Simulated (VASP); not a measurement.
# Li3Hf3Pb (P6mm) in VASP: a series of runs, part 2 of 2

VASP 6.6.1. Earlier steps stand in the parts before.

## Step 3: Relaxation of shape and atoms at fixed volume, PBE (20.64 Å³/atom)

This run uses another cell than the first one, of 20.64 Å³/atom.

INCAR

```
PREC     = Accurate       # precision mode
ENCUT    = 600            # plane-wave cutoff, eV
EDIFF    = 1E-7           # SCF threshold, eV
ISMEAR   = 0              # smearing method
SIGMA    = 0.1            # smearing width, eV
LREAL    = False          # projectors in reciprocal space
LASPH    = True           # aspherical terms in the spheres
NELM     = 80             # most SCF steps
ALGO     = Fast           # electronic algorithm
ISIF     = 4              # what is computed and relaxed
LWAVE    = False          # write WAVECAR
LCHARG   = False          # write CHGCAR
GGA      = PE             # functional
IBRION   = 2              # ionic algorithm
NSW      = 50             # ionic steps
EDIFFG   = -0.01          # ionic threshold
```

KPOINTS

```
regular mesh
0
Gamma
  6 6 6
```

POSCAR

```
Li3Hf3Pb
1.0
    5.1774547086      0.0000000000      0.0000000000
   -2.5887273543      4.4838073046      0.0000000000
    0.0000000000      0.0000000000      6.2245981508
Li Hf Pb
3 3 1
Direct
    0.5000000000      0.0000000000      0.8917650236
    0.0000000000      0.5000000000      0.8917650236
    0.5000000000      0.5000000000      0.8917650236
    0.3333333333      0.6666666667      0.4083276035
    0.6666666667      0.3333333333      0.4083276035
    0.0000000000      0.0000000000      0.6038806481
    0.0000000000      0.0000000000      0.1165304242
```

Potentials or basis: VASP PAW PBE potentials, release 64 (Li_sv, Hf_pv, Pb_d).

Command:

```sh
cat potpaw_PBE.64/Li_sv/POTCAR potpaw_PBE.64/Hf_pv/POTCAR potpaw_PBE.64/Pb_d/POTCAR > POTCAR
mpirun -np 1 vasp_std > vasp.out
```

OUTCAR:

```text
PREC = Accurate
   ENCUT = 600
   EDIFF = 1E-7
   ISMEAR = 0
   LREAL = False
   LASPH = True
   NELM = 80
   ISIF = 4
   GGA = PE
   IBRION = 2
   NSW = 50
   EDIFFG = -0.01

 ion  position               nearest neighbor table
   1  0.500  0.000  0.892-   2 2.59   3 2.59   3 2.59   2 2.59   7 2.94   7 2.94   6 3.15   6 3.15

   2  0.000  0.500  0.892-   3 2.59   3 2.59   1 2.59   1 2.59   7 2.94   7 2.94   6 3.15   6 3.15

   3  0.500  0.500  0.892-   2 2.59   2 2.59   1 2.59   1 2.59   7 2.94   7 2.94   6 3.15   6 3.15

   4  0.333  0.667  0.408-   5 2.99   5 2.99   5 2.99   6 3.23   6 3.23   6 3.23   7 3.50   7 3.50
                             7 3.50
   5  0.667  0.333  0.408-   4 2.99   4 2.99   4 2.99   6 3.23   6 3.23   6 3.23   7 3.50   7 3.50
                             7 3.50
   6  0.000  0.000  0.604-   7 3.03   1 3.15   1 3.15   2 3.15   2 3.15   3 3.15   3 3.15   7 3.19
                             4 3.23   5 3.23   4 3.23   5 3.23   5 3.23   4 3.23
   7  0.000  0.000  0.117-   1 2.94   1 2.94   3 2.94   2 2.94   2 2.94   3 2.94   6 3.03   6 3.19
                             5 3.50   4 3.50   4 3.50   5 3.50   5 3.50   4 3.50

  LATTYP: Found a hexagonal cell.
 ALAT       =     5.1774547086
 C/A-ratio  =     1.2022506234

  Lattice vectors:

 A1 = (   5.1774547086,   0.0000000000,   0.0000000000)
 A2 = (  -2.5887273543,   4.4838073046,   0.0000000000)
 A3 = (   0.0000000000,   0.0000000000,   6.2245981508)

Analysis of symmetry for initial positions (statically):
=====================================================================
 Subroutine PRICEL returns:
 Original cell was already a primitive cell.

 Routine SETGRP: Setting up the symmetry group for a
 hexagonal supercell.

 Subroutine GETGRP returns: Found 12 space group operations
 (whereof 12 operations were pure point group operations)
 out of a pool of 24 trial point group operations.

The static configuration has the point symmetry C_6v.

Analysis of symmetry for dynamics (positions and initial velocities):
=====================================================================
 Subroutine PRICEL returns:
 Original cell was already a primitive cell.

 Routine SETGRP: Setting up the symmetry group for a
 hexagonal supercell.

 Subroutine GETGRP returns: Found 12 space group operations
 (whereof 12 operations were pure point group operations)
 out of a pool of 24 trial point group operations.

The dynamic configuration has the point symmetry C_6v.

 Subroutine INISYM returns: Found 12 space group operations
 (whereof 12 operations are pure point group operations),
 and found     1 'primitive' translations

----------------------------------------------------------------------------------------

                                     Primitive cell

  volume of cell :     144.5022

  direct lattice vectors                    reciprocal lattice vectors
     5.177454709  0.000000000  0.000000000     0.193145099  0.111512375  0.000000000
    -2.588727354  4.483807305  0.000000000     0.000000000  0.223024749  0.000000000
     0.000000000  0.000000000  6.224598151     0.000000000  0.000000000  0.160652941
[... 50 lines left out ...]
            Coordinates               Weight
  0.000000  0.000000  0.000000      1.000000
  0.166667  0.000000  0.000000      6.000000
  0.333333  0.000000  0.000000      6.000000
  0.500000  0.000000  0.000000      3.000000
  0.166667  0.166667  0.000000      6.000000
  0.333333  0.166667  0.000000     12.000000
[... 16 lines left out ...]
  0.166667  0.000000  0.500000      6.000000
  0.333333  0.000000  0.500000      6.000000
 [... further k-points ...]
   k-points           NKPTS =     28   k-points in BZ     NKDIM =     28   number of bands    NBANDS=     31
   number of dos      NEDOS =    301   number of ions     NIONS =      7
   total plane-waves  NPLWV =  88200
   dimension x,y,z NGX =    42 NGY =   42 NGZ =   50
   dimension x,y,z NGXF=    84 NGYF=   84 NGZF=  100
   ions per type =               3   3   1
   NGX,Y,Z   is equivalent  to a cutoff of  13.49, 13.49, 13.35 a.u.
   NGXF,Y,Z  is equivalent  to a cutoff of  26.97, 26.97, 26.71 a.u.
 SYSTEM =  unknown system
   PREC   = accura    normal or accurate (medium, high low for compatibility)
   ISTART =      0    job   : 0-new  1-cont  2-samecut
   ICHARG =      2    charge: 1-file 2-atom 10-const
   ISPIN  =      1    spin polarized calculation?
   LNONCOLLINEAR =      F non collinear calculations
   LSORBIT =      F    spin-orbit coupling
   LASPH  =      T    aspherical Exc in radial PAW
   ENCUT  =  600.0 eV  44.10 Ry    6.64 a.u.  10.34 10.34 12.43*2*pi/ulx,y,z
   NELM   =     80;   NELMIN=  2; NELMDL= -5     # of ELM steps
   EDIFF  = 0.1E-06   stopping-criterion for ELM
   LREAL  =      F    real-space projection
   EDIFFG = -.1E-01   stopping-criterion for IOM
   NSW    =     50    number of steps for IOM
   IBRION =      2    ionic relax: 0-MD 1-quasi-New 2-CG
   NFREE  =      1    steps in history (QN), initial steepest desc. (CG)
   ISIF   =      4    stress and relaxation
   ISYM   =      2    0-nonsym 1-usesym 2-fastsym
   POTIM  = 0.5000    time-step for ionic-motion
   TEBEG  =    0.0;   TEEND  =   0.0 temperature during run
   PSTRESS=    0.0 pullay stress
   NELECT =      53.0000    total number of electrons
   NUPDOWN=      -1.0000    fix difference up-down
   EMIN   =  10.00;   EMAX   =-10.00  energy-range for DOS
   EFERMI =   0.00;   METHOD = LEGACY
   ISMEAR =     0;   SIGMA  =   0.10  broadening in eV -4-tet -1-fermi 0-gaus
   EFERMI_NEDOS =   21; number of points for ismear=-14 and -15
   IALGO  =     68    algorithm
   IMIX   =      4    mixing-type and parameters
     AMIX     =   0.40;   BMIX     =  1.00
     AMIX_MAG =   1.60;   BMIX_MAG =  1.00
  volume/ion in A,a.u.               =      20.64       139.31
  Fermi-wavevector in a.u.,A,eV,Ry     =   1.171859  2.214492 18.684240  1.373253
  Thomas-Fermi vector in A             =   2.308296
   LORBIT       =      0    0 simple, 1 ext, 2 COOP (PROOUT), +10 PAW based schemes
   GGA     = PE    functional components
   LHFCALC =     F    Hartree Fock is set to
   AEXX    =    0.0000 exact exchange contribution
   IVDW    =     0    specifies the selected vdW correction
   LEPSILON=     F    determine dielectric tensor
   LRPA    =     F    only Hartree local field effects (RPA)
 conjugate gradient relaxation of ions
 non-spin polarized calculation
 RMM-DIIS sequential band-by-band and
 Gauss-broadening in eV      SIGMA  =   0.10
  energy-cutoff  :      600.00
  volume of cell :      144.50
 maximum number of plane-waves:      4879
 NGX is ok and might be reduce to    42

--------------------------------------- Ionic step        1  -------------------------------------------

 number of electron      53.0000017 magnetization

 Free energy of the ion-electron system (eV)
  ---------------------------------------------------
  ext. energy  EPLUGINS =         0.00000000
  ---------------------------------------------------
  free energy    TOTEN  =       -38.17995323 eV

  energy without entropy =      -38.14746967  energy(sigma->0) =      -38.16371145

------------------------ aborting loop EDIFF was not reached (unconverged)  ----------------------------

  FORCE on cell =-STRESS in cart. coord.  units (eV):
  Direction    XX          YY          ZZ          XY          YZ          ZX
  --------------------------------------------------------------------------------------
  -------------------------------------------------------------------------------------
  Total       -3.1724221     -3.1724221     -3.0922322      0.0000000     -0.0000000      0.0000000
  in kB      -35.1744235    -35.1744235    -34.2853122      0.0000000     -0.0000000      0.0000000
  external PRESSURE =     -34.8780530 kB  Pullay stress =       0.0000000 kB
[... 274 lines left out ...]
--------------------------------------- Ionic step        8  -------------------------------------------

 number of electron      53.0000017 magnetization

 Free energy of the ion-electron system (eV)
  ---------------------------------------------------
  ext. energy  EPLUGINS =         0.00000000
  ---------------------------------------------------
  free energy    TOTEN  =       -38.18226595 eV

  energy without entropy =      -38.14942677  energy(sigma->0) =      -38.16584636

 E-fermi :   4.2161     XC(G=0):  -9.9269

 val. band max:        4.2145655708   @ k =   0.3333   0.0000   0.5000
 cond. band min:       4.2290585850   @ k =   0.0000   0.0000   0.1667
 fundamental gap:      0.0144930142
 Fermi energy:         4.2161267707

 k-point     1 :       0.0000    0.0000    0.0000
  band No.  band energies     occupation
      1     -42.0172      2.00000
      2     -41.9622      2.00000
      3     -41.9622      2.00000
      4     -26.6697      2.00000
      5     -26.6380      2.00000
      6     -26.6380      2.00000
[... 805 lines left out ...]
     30       5.5421      0.00000
     31       5.8615      0.00000

 [... further k-points ...]
[... 5 lines left out ...]
  --------------------------------------------------------------------------------------
  -------------------------------------------------------------------------------------
  Total       -2.9765949     -2.9765949     -3.0170241      0.0000000     -0.0000000      0.0000000
  in kB      -33.0031768    -33.0031768    -33.4514378      0.0000000     -0.0000000      0.0000000
  external PRESSURE =     -33.1525971 kB  Pullay stress =       0.0000000 kB
[... 22 lines left out ...]
  FREE ENERGIE OF THE ION-ELECTRON SYSTEM (eV)
  ---------------------------------------------------
  free  energy   TOTEN  =       -38.1822659455 eV

  energy  without entropy=      -38.1494267720  energy(sigma->0) =      -38.16584636

 reached required accuracy - stopping structural energy minimisation
```

It took 30 min on 1 thread of AMD EPYC 9R45 (Zen 5), shared host; peak memory 0.37 GiB.

What came out:

| Quantity | Value |
| --- | --- |
| Free energy | -38.1823 eV |
| Energy gained by relaxing | 0.3 meV/atom |
| Ionic steps | 8 |
| Pressure after relaxing | -3.3 GPa |
| Largest force after relaxing | 0.006 eV/Å |
| Band gap on the k mesh | zero (an odd number of electrons rules out a gap without spin polarisation) |

Forces on the atoms (eV/Å):
```
Li   0.000  0.000 -0.004
Li   0.000  0.000 -0.004
Li   0.000  0.000 -0.004
Hf   0.000  0.000  0.006
Hf   0.000  0.000  0.006
Hf   0.000  0.000  0.002
Pb   0.000  0.000 -0.001
```

The path:
```csv
step,energy change (eV),largest force (eV/Å),pressure (GPa),volume (Å³)
1,0.0000,0.1497,-3.49,144.50
2,-0.0013,0.0761,-3.42,144.50
3,-0.0018,0.0363,-3.36,144.50
4,-0.0019,0.0457,-3.35,144.50
5,-0.0021,0.0284,-3.34,144.50
6,-0.0022,0.0149,-3.33,144.50
7,-0.0022,0.0116,-3.32,144.50
8,-0.0023,0.0060,-3.32,144.50
```

Final structure:
```yaml
crystal:
  lattice:
    - [5.17226, 0.00000, 0.00000]
    - [-2.58613, 4.47931, 0.00000]
    - [0.00000, 0.00000, 6.23710]
  atoms:
    - { symbol: Li, position: [0.50000, 0.00000, 0.89123] }
    - { symbol: Li, position: [0.00000, 0.50000, 0.89123] }
    - { symbol: Li, position: [0.50000, 0.50000, 0.89123] }
    - { symbol: Hf, position: [0.33333, 0.66667, 0.41046] }
    - { symbol: Hf, position: [0.66667, 0.33333, 0.41046] }
    - { symbol: Hf, position: [0.00000, 0.00000, 0.60109] }
    - { symbol: Pb, position: [0.00000, 0.00000, 0.11667] }
```

Levels at points of the mesh, in eV from the Fermi level:
```tsv
k point	band 23	band 24	band 25	band 26	band 27	band 28	band 29	band 30	band 31
(0.00, 0.00, 0.00)	-0.89	-0.89	-0.25	-0.13	-0.13	-0.13	0.70	0.70	1.87
(0.50, 0.00, 0.00)	-1.68	-1.49	-1.08	-0.38	-0.20	0.03	0.52	1.17	1.69
(0.00, 0.00, 0.50)	-0.90	-0.90	-0.45	0.28	0.35	0.35	0.71	0.71	0.86
(0.50, 0.00, 0.50)	-2.14	-1.12	-0.42	-0.35	0.13	0.51	0.62	1.17	1.77
```

Caveat: the cutoff is under 1.25 times the usual one of these potentials, so pressure, stress and relaxed cells hold a basis-set (Pulay) error; spin-orbit coupling is left out, which moves the levels of the heavy elements.
